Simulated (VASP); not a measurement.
# TiB (Fm-3m) in VASP: notebook

Runs on TiB. Level: PBE. Tasks: single point, relaxation of cell and atoms.

All numbers are computed with VASP 6.6.1; they aren't measurements. Logs are shortened: lines on timing, memory, paths and dates and some standing lists are left out, and cuts for length are marked.

### 1 The cell of the first run

The structure is cubic, space group Fm-3m (No. 225). The conventional cell has a = 4.531 Å, b = 4.531 Å, c = 4.531 Å, α = 90.00°, β = 90.00°, γ = 90.00°. Ti (site symmetry m-3m) has 6 B at 2.27 Å within 3.0 Å. B (site symmetry m-3m) has 6 Ti at 2.27 Å within 3.0 Å.

### 2 Single point, PBE

Input file INCAR:

```
ALGO = Normal
EDIFF = 1E-6
ENCUT = 500
GGA = PE
GGA_COMPAT = F
ISIF = 2
ISMEAR = -1
LASPH = T
LCHARG = T
LELF = T
LREAL = F
LVHAR = T
LWAVE = F
NBANDS = 14
NELM = 120
PREC = Accurate
SIGMA = 0.05
```

Input file KPOINTS:

```
k-points
0
Gamma
  9 9 9
```

Input file POSCAR:

```
TiB
1.0
    0.0000000000      2.2656467615      2.2656467615
    2.2656467615      0.0000000000      2.2656467615
    2.2656467615      2.2656467615      0.0000000000
Ti B
1 1
Direct
    0.0000000000      0.0000000000      0.0000000000
    0.5000000000      0.5000000000      0.5000000000
```

Potentials or basis: VASP PAW PBE potentials, release 64 (Ti_sv, B).

Started as:

```
> cat potpaw_PBE.64/Ti_sv/POTCAR potpaw_PBE.64/B/POTCAR > POTCAR
> mpirun -np 1 vasp_std > vasp.out
```

OUTCAR:

```text
EDIFF = 1E-6
   ENCUT = 500
   GGA = PE
   ISIF = 2
   ISMEAR = -1
   LASPH = T
   LREAL = F
   NELM = 120
   PREC = Accurate

 ion  position               nearest neighbor table
   1  0.000  0.000  0.000-   2 2.27   2 2.27   2 2.27   2 2.27   2 2.27   2 2.27
   2  0.500  0.500  0.500-   1 2.27   1 2.27   1 2.27   1 2.27   1 2.27   1 2.27

  LATTYP: Found a face centered cubic cell.
 ALAT       =     4.5312935230

  Lattice vectors:

 A1 = (   0.0000000000,   2.2656467615,   2.2656467615)
 A2 = (   2.2656467615,   0.0000000000,   2.2656467615)
 A3 = (   2.2656467615,   2.2656467615,   0.0000000000)

Analysis of symmetry for initial positions (statically):
=====================================================================
 Subroutine PRICEL returns:
 Original cell was already a primitive cell.

 Routine SETGRP: Setting up the symmetry group for a
 face centered cubic supercell.

 Subroutine GETGRP returns: Found 48 space group operations
 (whereof 48 operations were pure point group operations)
 out of a pool of 48 trial point group operations.

The static configuration has the point symmetry O_h .

Analysis of symmetry for dynamics (positions and initial velocities):
=====================================================================
 Subroutine PRICEL returns:
 Original cell was already a primitive cell.

 Routine SETGRP: Setting up the symmetry group for a
 face centered cubic supercell.

 Subroutine GETGRP returns: Found 48 space group operations
 (whereof 48 operations were pure point group operations)
 out of a pool of 48 trial point group operations.

The dynamic configuration has the point symmetry O_h .

 Subroutine INISYM returns: Found 48 space group operations
 (whereof 48 operations are pure point group operations),
 and found     1 'primitive' translations

----------------------------------------------------------------------------------------

                                     Primitive cell

  volume of cell :      23.2598

  direct lattice vectors                    reciprocal lattice vectors
     0.000000000  2.265646762  2.265646762    -0.220687535  0.220687535  0.220687535
     2.265646762  0.000000000  2.265646762     0.220687535 -0.220687535  0.220687535
     2.265646762  2.265646762  0.000000000     0.220687535  0.220687535 -0.220687535

  length of vectors
     3.204108378  3.204108378  3.204108378     0.382242024  0.382242024  0.382242024

  position of ions in fractional coordinates (direct lattice)
     0.000000000  0.000000000  0.000000000
     0.500000000  0.500000000  0.500000000

  ion indices of the primitive-cell ions
   primitive index   ion index
                 1           1
                 2           2

----------------------------------------------------------------------------------------

 KPOINTS: k-points

Automatic generation of k-mesh.
 Grid dimensions read from file:
 generate k-points for:    9    9    9

 Generating k-lattice:

  Cartesian coordinates                     Fractional coordinates (reciprocal lattice)
    -0.024520837  0.024520837  0.024520837     0.111111111  0.000000000  0.000000000
     0.024520837 -0.024520837  0.024520837     0.000000000  0.111111111  0.000000000
     0.024520837  0.024520837 -0.024520837     0.000000000  0.000000000  0.111111111

  Length of vectors
     0.042471336  0.042471336  0.042471336

  Shift w.r.t. Gamma in fractional coordinates (k-lattice)
     0.000000000  0.000000000  0.000000000

 Subroutine IBZKPT returns following result:
 ===========================================

 Found     35 irreducible k-points:

 Following reciprocal coordinates:
            Coordinates               Weight
  0.000000  0.000000  0.000000      1.000000
  0.111111  0.000000  0.000000      8.000000
  0.222222  0.000000  0.000000      8.000000
  0.333333  0.000000  0.000000      8.000000
  0.444444  0.000000  0.000000      8.000000
  0.111111  0.111111  0.000000      6.000000
[... 16 lines left out ...]
 -0.333333  0.333333  0.000000     12.000000
  0.444444  0.444444  0.000000      6.000000
 [... further k-points ...]
   k-points           NKPTS =     35   k-points in BZ     NKDIM =     35   number of bands    NBANDS=     14
   number of dos      NEDOS =    301   number of ions     NIONS =      2
   total plane-waves  NPLWV =  13824
   dimension x,y,z NGX =    24 NGY =   24 NGZ =   24
   dimension x,y,z NGXF=    48 NGYF=   48 NGZF=   48
   ions per type =               1   1
   NGX,Y,Z   is equivalent  to a cutoff of  12.45, 12.45, 12.45 a.u.
   NGXF,Y,Z  is equivalent  to a cutoff of  24.90, 24.90, 24.90 a.u.
 SYSTEM =  unknown system
   PREC   = accura    normal or accurate (medium, high low for compatibility)
   ISTART =      0    job   : 0-new  1-cont  2-samecut
   ICHARG =      2    charge: 1-file 2-atom 10-const
   ISPIN  =      1    spin polarized calculation?
   LNONCOLLINEAR =      F non collinear calculations
   LSORBIT =      F    spin-orbit coupling
   LASPH  =      T    aspherical Exc in radial PAW
   ENCUT  =  500.0 eV  36.75 Ry    6.06 a.u.   5.84  5.84  5.84*2*pi/ulx,y,z
   NELM   =    120;   NELMIN=  2; NELMDL= -5     # of ELM steps
   EDIFF  = 0.1E-05   stopping-criterion for ELM
   LREAL  =      F    real-space projection
   EDIFFG = 0.1E-04   stopping-criterion for IOM
   NSW    =      0    number of steps for IOM
   IBRION =     -1    ionic relax: 0-MD 1-quasi-New 2-CG
   NFREE  =      0    steps in history (QN), initial steepest desc. (CG)
   ISIF   =      2    stress and relaxation
   ISYM   =      2    0-nonsym 1-usesym 2-fastsym
   POTIM  = 0.5000    time-step for ionic-motion
   TEBEG  =    0.0;   TEEND  =   0.0 temperature during run
   PSTRESS=    0.0 pullay stress
   NELECT =      15.0000    total number of electrons
   NUPDOWN=      -1.0000    fix difference up-down
   EMIN   =  10.00;   EMAX   =-10.00  energy-range for DOS
   EFERMI =   0.00;   METHOD = LEGACY
   ISMEAR =    -1;   SIGMA  =   0.05  broadening in eV -4-tet -1-fermi 0-gaus
   EFERMI_NEDOS =   21; number of points for ismear=-14 and -15
   IALGO  =     38    algorithm
   IMIX   =      4    mixing-type and parameters
     AMIX     =   0.40;   BMIX     =  1.00
     AMIX_MAG =   1.60;   BMIX_MAG =  1.00
  volume/ion in A,a.u.               =      11.63        78.48
  Fermi-wavevector in a.u.,A,eV,Ry     =   1.414392  2.672813 27.218510  2.000504
  Thomas-Fermi vector in A             =   2.535939
   LORBIT       =      0    0 simple, 1 ext, 2 COOP (PROOUT), +10 PAW based schemes
   GGA     = PE    functional components
   LHFCALC =     F    Hartree Fock is set to
   AEXX    =    0.0000 exact exchange contribution
   IVDW    =     0    specifies the selected vdW correction
   LEPSILON=     F    determine dielectric tensor
   LRPA    =     F    only Hartree local field effects (RPA)
 non-spin polarized calculation
  energy-cutoff  :      500.00
  volume of cell :       23.26
 maximum number of plane-waves:       609
   NGX = 11   NGY = 11   NGZ = 11

 number of electron      15.0000003 magnetization

 Free energy of the ion-electron system (eV)
  ---------------------------------------------------
  ext. energy  EPLUGINS =         0.00000000
  ---------------------------------------------------
  free energy    TOTEN  =       -15.18735483 eV

  energy without entropy =      -15.17972412  energy(sigma->0) =      -15.18353947

 E-fermi :   7.1411     XC(G=0): -11.9277

 val. band max:        7.0089286490   @ k =  -0.3333   0.4444   0.1111
 cond. band min:       7.1551069072   @ k =   0.3333   0.1111   0.0000
 fundamental gap:      0.1461782582
 Fermi energy:         7.1411248975

 k-point     1 :       0.0000    0.0000    0.0000
  band No.  band energies     occupation
      1     -48.6396      2.00000
      2     -24.7562      2.00000
      3     -24.7562      2.00000
      4     -24.7562      2.00000
      5      -1.7995      2.00000
      6       8.6153      0.00000
      7       8.6153      0.00000
      8       8.6153      0.00000
      9       9.4497      0.00000
     10       9.4497      0.00000
     11      11.6401      0.00000
     12      11.6401      0.00000
     13      11.6401      0.00000
     14      20.8905      0.00000

 k-point     2 :       0.1111    0.0000    0.0000
  band No.  band energies     occupation
      1     -48.6348      2.00000
      2     -24.7927      2.00000
      3     -24.7601      2.00000
      4     -24.7601      2.00000
      5      -1.5274      2.00000
      6       8.0634      0.00000
      7       8.4156      0.00000
      8       8.4156      0.00000
      9       9.0571      0.00000
     10       9.0571      0.00000
     11      11.6425      0.00000
     12      12.5985      0.00000
     13      12.5985      0.00000
     14      20.8161      0.00000

 k-point     3 :       0.2222    0.0000    0.0000
  band No.  band energies     occupation
      1     -48.6229      2.00000
      2     -24.8843      2.00000
      3     -24.7701      2.00000
      4     -24.7701      2.00000
      5      -0.7487      2.00000
      6       6.7569      1.99908
      7       7.4328      0.00584
      8       7.4328      0.00584
      9       9.4338      0.00000
     10       9.4338      0.00000
     11      11.6472      0.00000
     12      14.1932      0.00000
     13      14.1932      0.00000
     14      19.7552      0.00000

 k-point     4 :       0.3333    0.0000    0.0000
  band No.  band energies     occupation
      1     -48.6093      2.00000
      2     -24.9869      2.00000
      3     -24.7814      2.00000
      4     -24.7814      2.00000
      5       0.4335      2.00000
      6       5.1737      2.00000
      7       6.6290      1.99993
      8       6.6290      1.99993
      9      10.0528      0.00000
     10      10.0529      0.00000
     11      11.7322      0.00000
     12      15.6563      0.00000
     13      15.6563      0.00000
     14      18.0662      0.00000

 k-point     5 :       0.4444    0.0000    0.0000
  band No.  band energies     occupation
      1     -48.6004      2.00000
      2     -25.0529      2.00000
      3     -24.7888      2.00000
      4     -24.7888      2.00000
      5       1.8604      2.00000
      6       3.5638      2.00000
      7       6.2063      2.00000
      8       6.2063      2.00000
      9      10.5246      0.00000
     10      10.5246      0.00000
     11      11.8852      0.00000
[... 276 lines left out ...]
 k-point    22 :      -0.4444    0.3333    0.0000
  band No.  band energies     occupation
      1     -48.5875      2.00000
      2     -25.0001      2.00000
      3     -24.9075      2.00000
      4     -24.8416      2.00000
      5       1.7826      2.00000
      6       5.0372      2.00000
      7       5.7196      2.00000
      8       7.4442      0.00466
      9       9.6952      0.00000
     10      10.8296      0.00000
     11      11.4778      0.00000
     12      13.0595      0.00000
     13      13.8683      0.00000
     14      19.7768      0.00000

 k-point    23 :      -0.3333    0.3333    0.0000
  band No.  band energies     occupation
      1     -48.5890      2.00000
      2     -24.9594      2.00000
      3     -24.9547      2.00000
      4     -24.8226      2.00000
      5       2.1194      2.00000
      6       4.6165      2.00000
      7       5.4714      2.00000
      8       6.8328      1.99581
      9      10.3445      0.00000
     10      10.5144      0.00000
     11      11.9232      0.00000
     12      13.2359      0.00000
     13      14.6091      0.00000
     14      19.4078      0.00000

 k-point    24 :       0.4444    0.4444    0.0000
  band No.  band energies     occupation
      1     -48.5872      2.00000
      2     -25.0276      2.00000
      3     -24.8621      2.00000
      4     -24.8621      2.00000
      5       1.2936      2.00000
      6       5.1753      2.00000
      7       6.6119      1.99995
      8       9.1684      0.00000
      9       9.1684      0.00000
     10      10.2874      0.00000
     11      11.2596      0.00000
     12      11.2596      0.00000
     13      14.0715      0.00000
     14      18.9872      0.00000

 [... further k-points ...]

------------------------ aborting loop because EDIFF is reached ----------------------------------------

  FORCE on cell =-STRESS in cart. coord.  units (eV):
  Direction    XX          YY          ZZ          XY          YZ          ZX
  --------------------------------------------------------------------------------------
  -------------------------------------------------------------------------------------
  Total       -0.0137294     -0.0137294     -0.0137294     -0.0000000      0.0000000     -0.0000000
  in kB       -0.9457025     -0.9457025     -0.9457025     -0.0000000      0.0000000     -0.0000000
  external PRESSURE =      -0.9457025 kB  Pullay stress =       0.0000000 kB

 VOLUME and BASIS-vectors are now :
 -----------------------------------------------------------------------------
  energy-cutoff  :      500.00
  volume of cell :       23.26
      direct lattice vectors                 reciprocal lattice vectors
     0.000000000  2.265646762  2.265646762    -0.220687535  0.220687535  0.220687535
     2.265646762  0.000000000  2.265646762     0.220687535 -0.220687535  0.220687535
     2.265646762  2.265646762  0.000000000     0.220687535  0.220687535 -0.220687535

 POSITION                                       TOTAL-FORCE (eV/Angst)
 -----------------------------------------------------------------------------------
      0.00000      0.00000      0.00000         0.000000     -0.000000      0.000000
      2.26565      2.26565      2.26565        -0.000000      0.000000     -0.000000
 -----------------------------------------------------------------------------------
    total drift:                                0.000000     -0.000000     -0.000000

  FREE ENERGIE OF THE ION-ELECTRON SYSTEM (eV)
  ---------------------------------------------------
  free  energy   TOTEN  =       -15.1873548298 eV

  energy  without entropy=      -15.1797241191  energy(sigma->0) =      -15.18353947
```

Run time: 4.6 s. Hardware: 1 thread of Intel Xeon 6975P-C (Granite Rapids), shared host; peak memory 0.14 GiB.

What came out:

```yaml
Free_energy: -15.1874 eV
Pressure: -0.1 GPa
```

### 3 Relaxation of cell and atoms, PBE

This run uses another cell than the first one, of 12.41 Å³/atom, 1.067 times its volume.

Input file INCAR:

```
PREC = Accurate ; ENCUT = 500
EDIFF = 1E-7 ; ISMEAR = -1
SIGMA = 0.05 ; LREAL = F
LASPH = T ; NELM = 120
ALGO = Normal ; ISIF = 3
LWAVE = F ; LCHARG = F
GGA = PE ; IBRION = 2
NSW = 80 ; EDIFFG = -0.02
GGA_COMPAT = F ; NELMIN = 4
```

Input file KPOINTS:

```
Automatic mesh
0
Gamma
  8 8 8
```

Input file POSCAR:

```
TiB
1.0
    0.0000000000      2.3150000000      2.3150000000
    2.3150000000      0.0000000000      2.3150000000
    2.3150000000      2.3150000000      0.0000000000
Ti B
1 1
Direct
    0.0000000000      0.0000000000      0.0000000000
    0.5000000000      0.5000000000      0.5000000000
```

Potentials or basis: VASP PAW PBE potentials, release 64 (Ti_sv, B).

Started as:

```
> cat potpaw_PBE.64/Ti_sv/POTCAR potpaw_PBE.64/B/POTCAR > POTCAR
> mpirun -np 1 vasp_std > vasp.out
```

Run time: 12 s. Hardware: 1 thread of Intel Xeon 6975P-C (Granite Rapids), shared host; peak memory 0.14 GiB.

It converged, with:

| Property | Result |
| --- | --- |
| Free energy | -15.1799 eV |
| Relaxed volume | 11.64 Å³/atom |
| Relaxed cell | a = 3.205 Å, b = 3.205 Å, c = 3.205 Å, α = 60.00°, β = 60.00°, γ = 60.00° |
| Space group after relaxing (to 0.05 Å) | Fm-3m (No. 225) |
| Energy gained by relaxing | 25.1 meV/atom |
| Ionic steps | 3 |
| Pressure after relaxing | -0.1 GPa |

Step by step:
| step | energy change (eV) | largest force (eV/Å) | pressure (GPa) | volume (Å³) |
| --- | --- | --- | --- | --- |
| 1 | 0.0000 | 0.0000 | -9.86 | 24.81 |
| 2 | -0.0201 | 0.0000 | 9.17 | 22.17 |
| 3 | -0.0502 | 0.0000 | -0.06 | 23.27 |

Final structure:
```
Ti B
1.0
     0.00000    2.26607    2.26607
     2.26607    0.00000    2.26607
     2.26607    2.26607    0.00000
Ti B
1 1
Direct
  0.00000 0.00000 0.00000
  0.50000 0.50000 0.50000
```

Levels at points of the mesh, in eV from the Fermi level:
```
           k point  band 4  band 5  band 6  band 7  band 8  band 9  band 10  band 11
(0.00, 0.00, 0.00)  -31.99   -9.03    1.38    1.38    1.38    2.22     2.22     4.41
(0.50, 0.00, 0.00)  -32.02   -4.82   -4.24   -1.08   -1.08    3.36     3.36     4.68
(0.50, 0.50, 0.00)  -32.10   -5.88   -1.98   -0.67    2.07    2.07     3.08     3.85
```
